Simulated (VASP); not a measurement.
# BiSb3O2 (P4/mmm) in VASP: further runs

BiSb3O2 is run at these levels: PBE; tasks: single point, relaxation of cell and atoms.

Everything below comes from runs of VASP 6.6.1. Logs are shortened: lines on timing, memory, paths and dates and some standing lists are left out, and cuts for length are marked.

## (1) The cell of the first run

The structure is tetragonal, space group P4/mmm (No. 123). The conventional cell has a = 5.587 Å, b = 5.587 Å, c = 6.272 Å, α = 90.00°, β = 90.00°, γ = 90.00°. Within 3.7 Å of Sb (site symmetry mmm) lie 2 Sb at 2.79 Å and 4 O at 2.96 Å. Within 3.7 Å of Sb (site symmetry 4/mmm) lie 4 Sb at 2.79 Å. Within 2.8 Å of Bi (site symmetry 4/mmm) lie 2 O at 2.14 Å. Within 2.6 Å of O (site symmetry 4mm) lie 1 O at 1.99 Å and 1 Bi at 2.14 Å.

The cell was generated, and may not be a known phase.

## (2) Single point, PBE

INCAR

```
SYSTEM = BiSb3O2
PREC     = Accurate       ! precision mode
ENCUT    = 520            ! plane-wave cutoff, eV
EDIFF    = 1E-6           ! SCF threshold, eV
ISMEAR   = 0              ! smearing method
SIGMA    = 0.1            ! smearing width, eV
LREAL    = .False.        ! projectors in reciprocal space
LASPH    = .True.         ! aspherical terms in the spheres
NELM     = 100            ! most SCF steps
ALGO     = Normal         ! electronic algorithm
ISIF     = 2              ! what is computed and relaxed
LWAVE    = .False.        ! write WAVECAR
LCHARG   = .True.         ! write CHGCAR
GGA      = PE             ! functional
LELF     = .True.         ! ELF
LVHAR    = .True.       
NBANDS   = 30             ! bands
```

KPOINTS

```
Automatic mesh
0
Gamma
  4 4 2
  0 0 0
```

POSCAR

```
BiSb3O2
1.0
    5.5873441997      0.0000000000      0.0000000000
    0.0000000000      5.5873441997      0.0000000000
    0.0000000000      0.0000000000      6.2724101748
Sb Bi O
3 1 2
Direct
    0.0000000000      0.5000000000      0.5000000000
    0.5000000000      0.0000000000      0.5000000000
    0.5000000000      0.5000000000      0.5000000000
    0.0000000000      0.0000000000      0.0000000000
    0.0000000000      0.0000000000      0.6583047179
    0.0000000000      0.0000000000      0.3416952821
```

Potentials or basis: VASP PAW PBE potentials, release 64 (Sb, Bi_d, O).

On the command line:

```sh
$ cat potpaw_PBE.64/Sb/POTCAR potpaw_PBE.64/Bi_d/POTCAR potpaw_PBE.64/O/POTCAR > POTCAR
$ mpirun -np 1 vasp_std > vasp.out
```

OUTCAR:

```text
SYSTEM = BiSb3O2
   PREC = Accurate
   ENCUT = 520
   EDIFF = 1E-6
   ISMEAR = 0
   LREAL = .False.
   LASPH = .True.
   NELM = 100
   ISIF = 2
   GGA = PE

 ion  position               nearest neighbor table
   1  0.000  0.500  0.500-   3 2.79   3 2.79
   2  0.500  0.000  0.500-   3 2.79   3 2.79
   3  0.500  0.500  0.500-   1 2.79   2 2.79   2 2.79   1 2.79
   4  0.000  0.000  0.000-   5 2.14   6 2.14
   5  0.000  0.000  0.658-   4 2.14
   6  0.000  0.000  0.342-   4 2.14

  LATTYP: Found a simple tetragonal cell.
 ALAT       =     5.5873441997
 C/A-ratio  =     1.1226103048

  Lattice vectors:

 A1 = (   5.5873441997,   0.0000000000,   0.0000000000)
 A2 = (   0.0000000000,   5.5873441997,   0.0000000000)
 A3 = (   0.0000000000,   0.0000000000,   6.2724101748)

Analysis of symmetry for initial positions (statically):
=====================================================================
 Subroutine PRICEL returns:
 Original cell was already a primitive cell.

 Routine SETGRP: Setting up the symmetry group for a
 simple tetragonal supercell.

 Subroutine GETGRP returns: Found 16 space group operations
 (whereof 16 operations were pure point group operations)
 out of a pool of 16 trial point group operations.

The static configuration has the point symmetry D_4h.

Analysis of symmetry for dynamics (positions and initial velocities):
=====================================================================
 Subroutine PRICEL returns:
 Original cell was already a primitive cell.

 Routine SETGRP: Setting up the symmetry group for a
 simple tetragonal supercell.

 Subroutine GETGRP returns: Found 16 space group operations
 (whereof 16 operations were pure point group operations)
 out of a pool of 16 trial point group operations.

The dynamic configuration has the point symmetry D_4h.

 Subroutine INISYM returns: Found 16 space group operations
 (whereof 16 operations are pure point group operations),
 and found     1 'primitive' translations

----------------------------------------------------------------------------------------

                                     Primitive cell

  volume of cell :     195.8147

  direct lattice vectors                    reciprocal lattice vectors
     5.587344200  0.000000000  0.000000000     0.178975908  0.000000000  0.000000000
     0.000000000  5.587344200  0.000000000     0.000000000  0.178975908  0.000000000
     0.000000000  0.000000000  6.272410175     0.000000000  0.000000000  0.159428349

  length of vectors
     5.587344200  5.587344200  6.272410175     0.178975908  0.178975908  0.159428349

  position of ions in fractional coordinates (direct lattice)
     0.000000000  0.500000000  0.500000000
     0.500000000  0.000000000  0.500000000
     0.500000000  0.500000000  0.500000000
     0.000000000  0.000000000  0.000000000
     0.000000000  0.000000000  0.658304718
     0.000000000  0.000000000  0.341695282

  ion indices of the primitive-cell ions
   primitive index   ion index
                 1           1
                 2           2
                 3           3
                 4           4
                 5           5
                 6           6

----------------------------------------------------------------------------------------

 KPOINTS: Automatic mesh

Automatic generation of k-mesh.
 Grid dimensions read from file:
 generate k-points for:    4    4    2

 Generating k-lattice:

  Cartesian coordinates                     Fractional coordinates (reciprocal lattice)
     0.044743977  0.000000000  0.000000000     0.250000000  0.000000000  0.000000000
     0.000000000  0.044743977  0.000000000     0.000000000  0.250000000  0.000000000
     0.000000000  0.000000000  0.079714175     0.000000000  0.000000000  0.500000000

  Length of vectors
     0.044743977  0.044743977  0.079714175

  Shift w.r.t. Gamma in fractional coordinates (k-lattice)
     0.000000000  0.000000000  0.000000000

 Subroutine IBZKPT returns following result:
 ===========================================

 Found     12 irreducible k-points:

 Following reciprocal coordinates:
            Coordinates               Weight
  0.000000  0.000000  0.000000      1.000000
  0.250000  0.000000  0.000000      4.000000
  0.500000  0.000000  0.000000      2.000000
  0.250000  0.250000  0.000000      4.000000
  0.500000  0.250000  0.000000      4.000000
  0.500000  0.500000  0.000000      1.000000
  0.000000  0.000000  0.500000      1.000000
  0.250000  0.000000  0.500000      4.000000
  0.500000  0.000000  0.500000      2.000000
  0.250000  0.250000  0.500000      4.000000
  0.500000  0.250000  0.500000      4.000000
  0.500000  0.500000  0.500000      1.000000
   k-points           NKPTS =     12   k-points in BZ     NKDIM =     12   number of bands    NBANDS=     30
   number of dos      NEDOS =    301   number of ions     NIONS =      6
   total plane-waves  NPLWV =  84672
   dimension x,y,z NGX =    42 NGY =   42 NGZ =   48
   dimension x,y,z NGXF=    84 NGYF=   84 NGZF=   96
   ions per type =               3   1   2
   NGX,Y,Z   is equivalent  to a cutoff of  12.50, 12.50, 12.72 a.u.
   NGXF,Y,Z  is equivalent  to a cutoff of  24.99, 24.99, 25.44 a.u.
 SYSTEM =  BiSb3O2
   PREC   = accura    normal or accurate (medium, high low for compatibility)
   ISTART =      0    job   : 0-new  1-cont  2-samecut
   ICHARG =      2    charge: 1-file 2-atom 10-const
   ISPIN  =      1    spin polarized calculation?
   LNONCOLLINEAR =      F non collinear calculations
   LSORBIT =      F    spin-orbit coupling
   LASPH  =      T    aspherical Exc in radial PAW
   ENCUT  =  520.0 eV  38.22 Ry    6.18 a.u.  10.39 10.39 11.66*2*pi/ulx,y,z
   NELM   =    100;   NELMIN=  2; NELMDL= -5     # of ELM steps
   EDIFF  = 0.1E-05   stopping-criterion for ELM
   LREAL  =      F    real-space projection
   EDIFFG = 0.1E-04   stopping-criterion for IOM
   NSW    =      0    number of steps for IOM
   IBRION =     -1    ionic relax: 0-MD 1-quasi-New 2-CG
   NFREE  =      0    steps in history (QN), initial steepest desc. (CG)
   ISIF   =      2    stress and relaxation
   ISYM   =      2    0-nonsym 1-usesym 2-fastsym
   POTIM  = 0.5000    time-step for ionic-motion
   TEBEG  =    0.0;   TEEND  =   0.0 temperature during run
   PSTRESS=    0.0 pullay stress
   NELECT =      42.0000    total number of electrons
   NUPDOWN=      -1.0000    fix difference up-down
   EMIN   =  10.00;   EMAX   =-10.00  energy-range for DOS
   EFERMI =   0.00;   METHOD = LEGACY
   ISMEAR =     0;   SIGMA  =   0.10  broadening in eV -4-tet -1-fermi 0-gaus
   EFERMI_NEDOS =   21; number of points for ismear=-14 and -15
   IALGO  =     38    algorithm
   IMIX   =      4    mixing-type and parameters
     AMIX     =   0.40;   BMIX     =  1.00
     AMIX_MAG =   1.60;   BMIX_MAG =  1.00
  volume/ion in A,a.u.               =      32.64       220.24
  Fermi-wavevector in a.u.,A,eV,Ry     =   0.979963  1.851861 13.066037  0.960327
  Thomas-Fermi vector in A             =   2.110856
   LORBIT       =      0    0 simple, 1 ext, 2 COOP (PROOUT), +10 PAW based schemes
   GGA     = PE    functional components
   LHFCALC =     F    Hartree Fock is set to
   AEXX    =    0.0000 exact exchange contribution
   IVDW    =     0    specifies the selected vdW correction
   LEPSILON=     F    determine dielectric tensor
   LRPA    =     F    only Hartree local field effects (RPA)
 non-spin polarized calculation
 Gauss-broadening in eV      SIGMA  =   0.10
  energy-cutoff  :      520.00
  volume of cell :      195.81
 maximum number of plane-waves:      5304
 NGX is ok and might be reduce to    42

 number of electron      42.0000002 magnetization

 Free energy of the ion-electron system (eV)
  ---------------------------------------------------
  ext. energy  EPLUGINS =         0.00000000
  ---------------------------------------------------
  free energy    TOTEN  =       -22.98411684 eV

  energy without entropy =      -22.95418718  energy(sigma->0) =      -22.96915201

 E-fermi :   3.4260     XC(G=0):  -8.0604

 val. band max:        3.3958441323   @ k =   0.5000   0.5000   0.5000
 cond. band min:       3.4287889675   @ k =   0.2500   0.2500   0.0000
 fundamental gap:      0.0329448351
 Fermi energy:         3.4260194081

 k-point     1 :       0.0000    0.0000    0.0000
  band No.  band energies     occupation
      1     -19.9685      2.00000
      2     -19.8688      2.00000
      3     -19.8666      2.00000
      4     -19.7018      2.00000
      5     -19.7018      2.00000
      6     -15.0052      2.00000
[... 22 lines left out ...]
     29       8.3825      0.00000
     30       8.7793      0.00000

 k-point     2 :       0.2500    0.0000    0.0000
  band No.  band energies     occupation
      1     -19.9685      2.00000
      2     -19.8688      2.00000
      3     -19.8664      2.00000
      4     -19.7018      2.00000
      5     -19.7018      2.00000
      6     -15.0001      2.00000
[... 22 lines left out ...]
     29       8.7870      0.00000
     30       8.7967      0.00000

 k-point     3 :       0.5000    0.0000    0.0000
  band No.  band energies     occupation
      1     -19.9684      2.00000
      2     -19.8689      2.00000
      3     -19.8663      2.00000
      4     -19.7019      2.00000
      5     -19.7018      2.00000
      6     -14.9949      2.00000
[... 22 lines left out ...]
     29       8.4444      0.00000
     30       8.7955      0.00000

 k-point     4 :       0.2500    0.2500    0.0000
  band No.  band energies     occupation
      1     -19.9684      2.00000
      2     -19.8689      2.00000
      3     -19.8663      2.00000
      4     -19.7018      2.00000
      5     -19.7018      2.00000
      6     -14.9953      2.00000
[... 220 lines left out ...]
     29       8.7129      0.00000
     30       9.0849      0.00000

 k-point    11 :       0.5000    0.2500    0.5000
  band No.  band energies     occupation
      1     -19.9474      2.00000
      2     -19.8689      2.00000
      3     -19.8661      2.00000
      4     -19.7020      2.00000
      5     -19.7019      2.00000
      6     -15.1591      2.00000
[... 22 lines left out ...]
     29       8.5568      0.00000
     30       8.8677      0.00000

 k-point    12 :       0.5000    0.5000    0.5000
  band No.  band energies     occupation
      1     -19.9473      2.00000
      2     -19.8690      2.00000
      3     -19.8660      2.00000
      4     -19.7020      2.00000
      5     -19.7020      2.00000
      6     -15.1551      2.00000
[... 22 lines left out ...]
     29       8.8825      0.00000
     30       8.9518      0.00000

------------------------ aborting loop because EDIFF is reached ----------------------------------------

  FORCE on cell =-STRESS in cart. coord.  units (eV):
  Direction    XX          YY          ZZ          XY          YZ          ZX
  --------------------------------------------------------------------------------------
  -------------------------------------------------------------------------------------
  Total       -0.0173419     -0.0173419      0.1590889      0.0000000      0.0000000      0.0000000
  in kB       -0.1418936     -0.1418936      1.3016824      0.0000000      0.0000000      0.0000000
  external PRESSURE =       0.3392984 kB  Pullay stress =       0.0000000 kB

 VOLUME and BASIS-vectors are now :
 -----------------------------------------------------------------------------
  energy-cutoff  :      520.00
  volume of cell :      195.81
      direct lattice vectors                 reciprocal lattice vectors
     5.587344200  0.000000000  0.000000000     0.178975908  0.000000000  0.000000000
     0.000000000  5.587344200  0.000000000     0.000000000  0.178975908  0.000000000
     0.000000000  0.000000000  6.272410175     0.000000000  0.000000000  0.159428349

 POSITION                                       TOTAL-FORCE (eV/Angst)
 -----------------------------------------------------------------------------------
      0.00000      2.79367      3.13621         0.000000     -0.000000      0.000000
      2.79367      0.00000      3.13621         0.000000     -0.000000      0.000000
      2.79367      2.79367      3.13621         0.000000     -0.000000      0.000000
      0.00000      0.00000      0.00000         0.000000     -0.000000      0.000000
      0.00000      0.00000      4.12916        -0.000000      0.000000     -0.076137
      0.00000      0.00000      2.14325         0.000000     -0.000000      0.076137
 -----------------------------------------------------------------------------------
    total drift:                               -0.000000     -0.000000     -0.000000

  FREE ENERGIE OF THE ION-ELECTRON SYSTEM (eV)
  ---------------------------------------------------
  free  energy   TOTEN  =       -22.9841168386 eV

  energy  without entropy=      -22.9541871849  energy(sigma->0) =      -22.96915201
```

It took 2.3 min on 1 thread of Intel Xeon Platinum 8259CL at 2.50GHz (Skylake/Cascade Lake), shared host; peak memory 0.31 GiB.

What came out:

```yaml
Free_energy: -22.9841 eV
Pressure: 0.0 GPa
Largest_force: 0.076 eV/Å
Band_gap_on_the_k_mesh: zero (bands 21 and 22 overlap by 1.00 eV)
```

Forces in eV/Å, atoms in the order of the input:
```
Sb   0.000  0.000  0.000
Sb   0.000  0.000  0.000
Sb   0.000  0.000  0.000
Bi   0.000  0.000  0.000
O    0.000  0.000 -0.076
O    0.000  0.000  0.076
```

Stress tensor (GPa, compression positive):
```
-0.01  0.00  0.00
 0.00 -0.01  0.00
 0.00  0.00  0.13
```

Levels at points of the mesh, in eV from the Fermi level:
```tsv
k point	band 17	band 18	band 19	band 20	band 21	band 22	band 23	band 24	band 25	band 26
(0.00, 0.00, 0.00)	-2.90	-2.33	-2.31	-2.31	-0.10	0.32	0.32	1.87	1.94	1.94
(0.50, 0.00, 0.00)	-2.53	-2.30	-1.32	-0.80	-0.53	-0.38	0.37	1.29	1.34	1.47
(0.50, 0.50, 0.00)	-2.50	-1.19	-0.98	-0.22	-0.22	-0.04	0.10	0.10	0.99	0.99
(0.00, 0.00, 0.50)	-2.96	-2.96	-2.89	-0.34	0.63	0.76	0.76	1.90	1.94	1.94
(0.50, 0.00, 0.50)	-2.93	-1.50	-1.03	-0.62	0.42	0.72	0.85	1.30	1.34	1.52
(0.50, 0.50, 0.50)	-1.43	-1.43	-0.29	-0.29	-0.03	0.66	1.00	1.00	1.01	1.01
```

Caveat: the k points lie up to 0.50 Å⁻¹ apart, too coarse for converged energies and pressures of a metal; spin-orbit coupling is left out, which moves the levels of the heavy elements.

(Part 1 of 3 ends here.)

The gap in the log of VASP goes by the Fermi energy; the results here count the filled bands.